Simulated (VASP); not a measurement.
# Al2Cu (P-6m2) in VASP: single point with PBE

Aim: the single point of Al2Cu with PBE.

All numbers are computed with VASP 6.6.1; they aren't measurements. Logs are shortened: lines on timing, memory, paths and dates and some standing lists are left out, and cuts for length are marked.

## (1) The cell of the first run

It takes space group P-6m2 (No. 187, hexagonal). Conventional cell: a = 2.824 Å, b = 2.824 Å, c = 12.758 Å, α = 90.00°, β = 90.00°, γ = 120.00°. Al (site symmetry -6m2) has 12 Al at 2.82 to 2.83 Å within 3.7 Å. Within 3.4 Å of Al (site symmetry -6m2) lie 6 Cu at 2.59 Å and 6 Al at 2.82 Å. Al (site symmetry 3m) has 3 Cu at 2.62 Å and 9 Al at 2.82 to 2.83 Å within 3.5 Å. Cu (site symmetry 3m) has 6 Al at 2.59 to 2.62 Å and 6 Cu at 2.82 Å within 3.4 Å.

## (2) Single point, PBE

INCAR reads:

```
SYSTEM = Al2Cu
  ALGO = Normal
  EDIFF = 1E-6
  ENCUT = 600
  GGA = PE
  GGA_COMPAT = .FALSE.
  ISIF = 2
  ISMEAR = 0
  LASPH = .TRUE.
  LCHARG = .FALSE.
  LREAL = .FALSE.
  LWAVE = .FALSE.
  NBANDS = 26
  NELM = 120
  PREC = Accurate
  SIGMA = 0.1
```

KPOINTS reads:

```
k-points
0
G
  6 6 2
  0 0 0
```

POSCAR reads:

```
Al2Cu
1.0
    2.8241440431      0.0000000000      0.0000000000
   -1.4120720216      2.4457804853      0.0000000000
    0.0000000000      0.0000000000     12.7576880950
Al Cu
4 2
Direct
    0.3333333333      0.6666666667      0.0000000000
    0.0000000000      0.0000000000      0.5000000000
    0.0000000000      0.0000000000      0.8190316747
    0.0000000000      0.0000000000      0.1809683253
    0.3333333333      0.6666666667      0.3419341092
    0.3333333333      0.6666666667      0.6580658908
```

Potentials or basis: VASP PAW PBE potentials, release 64 (Al, Cu).

Run with:

```bash
> cat potpaw_PBE.64/Al/POTCAR potpaw_PBE.64/Cu/POTCAR > POTCAR
> mpirun -np 1 vasp_std > vasp.out
```

OUTCAR:

```text
SYSTEM = Al2Cu
   EDIFF = 1E-6
   ENCUT = 600
   GGA = PE
   ISIF = 2
   ISMEAR = 0
   LASPH = .TRUE.
   LREAL = .FALSE.
   NELM = 120
   PREC = Accurate

 ion  position               nearest neighbor table
   1  0.333  0.667  0.000-   3 2.83   4 2.83   3 2.83   4 2.83   3 2.83   4 2.83
   2  0.000  0.000  0.500-   5 2.59   6 2.59   5 2.59   6 2.59   5 2.59   6 2.59
   3  0.000  0.000  0.819-   6 2.62   6 2.62   6 2.62   1 2.83   1 2.83   1 2.83
   4  0.000  0.000  0.181-   5 2.62   5 2.62   5 2.62   1 2.83   1 2.83   1 2.83
   5  0.333  0.667  0.342-   2 2.59   2 2.59   2 2.59   4 2.62   4 2.62   4 2.62
   6  0.333  0.667  0.658-   2 2.59   2 2.59   2 2.59   3 2.62   3 2.62   3 2.62

  LATTYP: Found a hexagonal cell.
 ALAT       =     2.8241440431
 C/A-ratio  =     4.5173645183

  Lattice vectors:

 A1 = (   2.8241440431,   0.0000000000,   0.0000000000)
 A2 = (  -1.4120720216,   2.4457804853,   0.0000000000)
 A3 = (   0.0000000000,   0.0000000000,  12.7576880950)

Analysis of symmetry for initial positions (statically):
=====================================================================
 Subroutine PRICEL returns:
 Original cell was already a primitive cell.

 Routine SETGRP: Setting up the symmetry group for a
 hexagonal supercell.

 Subroutine GETGRP returns: Found 12 space group operations
 (whereof 12 operations were pure point group operations)
 out of a pool of 24 trial point group operations.

The static configuration has the point symmetry D_3h.

Analysis of symmetry for dynamics (positions and initial velocities):
=====================================================================
 Subroutine PRICEL returns:
 Original cell was already a primitive cell.

 Routine SETGRP: Setting up the symmetry group for a
 hexagonal supercell.

 Subroutine GETGRP returns: Found 12 space group operations
 (whereof 12 operations were pure point group operations)
 out of a pool of 24 trial point group operations.

The dynamic configuration has the point symmetry D_3h.

 Subroutine INISYM returns: Found 12 space group operations
 (whereof 12 operations are pure point group operations),
 and found     1 'primitive' translations

----------------------------------------------------------------------------------------

                                     Primitive cell

  volume of cell :      88.1204

  direct lattice vectors                    reciprocal lattice vectors
     2.824144043  0.000000000  0.000000000     0.354089588  0.204433719  0.000000000
    -1.412072022  2.445780485  0.000000000     0.000000000  0.408867438  0.000000000
     0.000000000  0.000000000 12.757688095     0.000000000  0.000000000  0.078384108

  length of vectors
     2.824144043  2.824144043 12.757688095     0.408867438  0.408867438  0.078384108

  position of ions in fractional coordinates (direct lattice)
     0.333333333  0.666666667  0.000000000
     0.000000000  0.000000000  0.500000000
     0.000000000  0.000000000  0.819031675
     0.000000000  0.000000000  0.180968325
     0.333333333  0.666666667  0.341934109
     0.333333333  0.666666667  0.658065891

  ion indices of the primitive-cell ions
   primitive index   ion index
                 1           1
                 2           2
                 3           3
                 4           4
                 5           5
                 6           6

----------------------------------------------------------------------------------------

 KPOINTS: k-points

Automatic generation of k-mesh.
 Grid dimensions read from file:
 generate k-points for:    6    6    2

 Generating k-lattice:

  Cartesian coordinates                     Fractional coordinates (reciprocal lattice)
     0.059014931  0.034072286  0.000000000     0.166666667  0.000000000  0.000000000
     0.000000000  0.068144573  0.000000000     0.000000000  0.166666667  0.000000000
     0.000000000  0.000000000  0.039192054     0.000000000  0.000000000  0.500000000

  Length of vectors
     0.068144573  0.068144573  0.039192054

  Shift w.r.t. Gamma in fractional coordinates (k-lattice)
     0.000000000  0.000000000  0.000000000

 Subroutine IBZKPT returns following result:
 ===========================================

 Found     14 irreducible k-points:

 Following reciprocal coordinates:
            Coordinates               Weight
  0.000000  0.000000  0.000000      1.000000
  0.166667 -0.000000  0.000000      6.000000
  0.333333  0.000000  0.000000      6.000000
  0.500000  0.000000  0.000000      3.000000
  0.166667  0.166667  0.000000      6.000000
  0.333333  0.166667  0.000000     12.000000
  0.333333  0.333333  0.000000      2.000000
  0.000000  0.000000  0.500000      1.000000
  0.166667 -0.000000  0.500000      6.000000
  0.333333  0.000000  0.500000      6.000000
  0.500000  0.000000  0.500000      3.000000
  0.166667  0.166667  0.500000      6.000000
  0.333333  0.166667  0.500000     12.000000
  0.333333  0.333333  0.500000      2.000000
   k-points           NKPTS =     14   k-points in BZ     NKDIM =     14   number of bands    NBANDS=     26
   number of dos      NEDOS =    301   number of ions     NIONS =      6
   total plane-waves  NPLWV =  62208
   dimension x,y,z NGX =    24 NGY =   24 NGZ =  108
   dimension x,y,z NGXF=    48 NGYF=   48 NGZF=  216
   ions per type =               4   2
   NGX,Y,Z   is equivalent  to a cutoff of  14.13, 14.13, 14.07 a.u.
   NGXF,Y,Z  is equivalent  to a cutoff of  28.26, 28.26, 28.15 a.u.
 SYSTEM =  Al2Cu
   PREC   = accura    normal or accurate (medium, high low for compatibility)
   ISTART =      0    job   : 0-new  1-cont  2-samecut
   ICHARG =      2    charge: 1-file 2-atom 10-const
   ISPIN  =      1    spin polarized calculation?
   LNONCOLLINEAR =      F non collinear calculations
   LSORBIT =      F    spin-orbit coupling
   LASPH  =      T    aspherical Exc in radial PAW
   ENCUT  =  600.0 eV  44.10 Ry    6.64 a.u.   5.64  5.64 25.48*2*pi/ulx,y,z
   NELM   =    120;   NELMIN=  2; NELMDL= -5     # of ELM steps
   EDIFF  = 0.1E-05   stopping-criterion for ELM
   LREAL  =      F    real-space projection
   EDIFFG = 0.1E-04   stopping-criterion for IOM
   NSW    =      0    number of steps for IOM
   IBRION =     -1    ionic relax: 0-MD 1-quasi-New 2-CG
   NFREE  =      0    steps in history (QN), initial steepest desc. (CG)
   ISIF   =      2    stress and relaxation
   ISYM   =      2    0-nonsym 1-usesym 2-fastsym
   POTIM  = 0.5000    time-step for ionic-motion
   TEBEG  =    0.0;   TEEND  =   0.0 temperature during run
   PSTRESS=    0.0 pullay stress
   NELECT =      34.0000    total number of electrons
   NUPDOWN=      -1.0000    fix difference up-down
   EMIN   =  10.00;   EMAX   =-10.00  energy-range for DOS
   EFERMI =   0.00;   METHOD = LEGACY
   ISMEAR =     0;   SIGMA  =   0.10  broadening in eV -4-tet -1-fermi 0-gaus
   EFERMI_NEDOS =   21; number of points for ismear=-14 and -15
   IALGO  =     38    algorithm
   IMIX   =      4    mixing-type and parameters
     AMIX     =   0.40;   BMIX     =  1.00
     AMIX_MAG =   1.60;   BMIX_MAG =  1.00
  volume/ion in A,a.u.               =      14.69        99.11
  Fermi-wavevector in a.u.,A,eV,Ry     =   1.191816  2.252205 19.326045  1.420424
  Thomas-Fermi vector in A             =   2.327868
   LORBIT       =      0    0 simple, 1 ext, 2 COOP (PROOUT), +10 PAW based schemes
   GGA     = PE    functional components
   LHFCALC =     F    Hartree Fock is set to
   AEXX    =    0.0000 exact exchange contribution
   IVDW    =     0    specifies the selected vdW correction
   LEPSILON=     F    determine dielectric tensor
   LRPA    =     F    only Hartree local field effects (RPA)
 non-spin polarized calculation
 Gauss-broadening in eV      SIGMA  =   0.10
  energy-cutoff  :      600.00
  volume of cell :       88.12
 maximum number of plane-waves:      2966
 NGX is ok and might be reduce to    24

 number of electron      34.0000000 magnetization

 Free energy of the ion-electron system (eV)
  ---------------------------------------------------
  ext. energy  EPLUGINS =         0.00000000
  ---------------------------------------------------
  free energy    TOTEN  =       -22.76590728 eV

  energy without entropy =      -22.74880146  energy(sigma->0) =      -22.75735437

 E-fermi :   8.1009     XC(G=0): -10.9359

 val. band max:        8.1003128362   @ k =   0.0000   0.0000   0.5000
 cond. band min:       8.1356587711   @ k =   0.3333   0.0000   0.5000
 fundamental gap:      0.0353459349
 Fermi energy:         8.1009166380

 k-point     1 :       0.0000    0.0000    0.0000
  band No.  band energies     occupation
      1      -2.9171      2.00000
      2      -1.9883      2.00000
      3      -1.7743      2.00000
      4       0.6313      2.00000
      5       1.2373      2.00000
      6       3.5341      2.00000
[... 18 lines left out ...]
     25      20.3678      0.00000
     26      20.4595      0.00000

 k-point     2 :       0.1667   -0.0000    0.0000
  band No.  band energies     occupation
      1      -2.2314      2.00000
      2      -1.3172      2.00000
      3      -1.0970      2.00000
      4       1.2346      2.00000
      5       1.9135      2.00000
      6       3.8256      2.00000
[... 18 lines left out ...]
     25      17.8726      0.00000
     26      17.9123      0.00000

 k-point     3 :       0.3333    0.0000    0.0000
  band No.  band energies     occupation
      1      -0.2133      2.00000
      2       0.6074      2.00000
      3       0.8609      2.00000
      4       2.7762      2.00000
      5       3.4440      2.00000
      6       4.0526      2.00000
[... 282 lines left out ...]
 k-point    13 :       0.3333    0.1667    0.5000
  band No.  band energies     occupation
      1       1.7965      2.00000
      2       2.0558      2.00000
      3       2.8071      2.00000
      4       3.6908      2.00000
      5       3.8528      2.00000
      6       4.0168      2.00000
[... 18 lines left out ...]
     25      12.3976      0.00000
     26      13.2199      0.00000

 k-point    14 :       0.3333    0.3333    0.5000
  band No.  band energies     occupation
      1       3.7578      2.00000
      2       3.7635      2.00000
      3       3.8318      2.00000
      4       3.9603      2.00000
      5       4.0169      2.00000
      6       4.0780      2.00000
[... 18 lines left out ...]
     25      11.6166      0.00000
     26      11.7609      0.00000

------------------------ aborting loop because EDIFF is reached ----------------------------------------

  FORCE on cell =-STRESS in cart. coord.  units (eV):
  Direction    XX          YY          ZZ          XY          YZ          ZX
  --------------------------------------------------------------------------------------
  -------------------------------------------------------------------------------------
  Total        1.0649060      1.0649060     -0.9464059     -0.0000000      0.0000000     -0.0000000
  in kB       19.3617929     19.3617929    -17.2072601     -0.0000000      0.0000000     -0.0000000
  external PRESSURE =       7.1721086 kB  Pullay stress =       0.0000000 kB

 VOLUME and BASIS-vectors are now :
 -----------------------------------------------------------------------------
  energy-cutoff  :      600.00
  volume of cell :       88.12
      direct lattice vectors                 reciprocal lattice vectors
     2.824144043  0.000000000  0.000000000     0.354089588  0.204433719  0.000000000
    -1.412072022  2.445780485  0.000000000     0.000000000  0.408867438  0.000000000
     0.000000000  0.000000000 12.757688095     0.000000000  0.000000000  0.078384108

 POSITION                                       TOTAL-FORCE (eV/Angst)
 -----------------------------------------------------------------------------------
     -0.00000      1.63052      0.00000        -0.000000      0.000000      0.000000
      0.00000      0.00000      6.37884        -0.000000      0.000000      0.000000
      0.00000      0.00000     10.44895         0.000000      0.000000     -0.052751
      0.00000      0.00000      2.30874         0.000000      0.000000      0.052751
     -0.00000      1.63052      4.36229        -0.000000     -0.000000     -0.006440
     -0.00000      1.63052      8.39540         0.000000     -0.000000      0.006440
 -----------------------------------------------------------------------------------
    total drift:                                0.000000     -0.000000     -0.000000

  FREE ENERGIE OF THE ION-ELECTRON SYSTEM (eV)
  ---------------------------------------------------
  free  energy   TOTEN  =       -22.7659072841 eV

  energy  without entropy=      -22.7488014565  energy(sigma->0) =      -22.75735437
```

It took 98 s on 1 thread of Intel Xeon 8481C, shared host; peak memory 0.24 GiB.

What came out:

```yaml
Free_energy: -22.7659 eV
Pressure: 0.7 GPa
Largest_force: 0.053 eV/Å
Band_gap_on_the_k_mesh: zero (bands 17 and 18 overlap by 2.91 eV)
```

Forces in eV/Å, atoms in the order of the input:
```
Al   0.000  0.000  0.000
Al   0.000  0.000  0.000
Al   0.000  0.000 -0.053
Al   0.000  0.000  0.053
Cu   0.000  0.000 -0.006
Cu   0.000  0.000  0.006
```

Caveat: the k points lie up to 0.43 Å⁻¹ apart, too coarse for converged energies and pressures of a metal.

The gap in the log of VASP goes by the Fermi energy; the results here count the filled bands.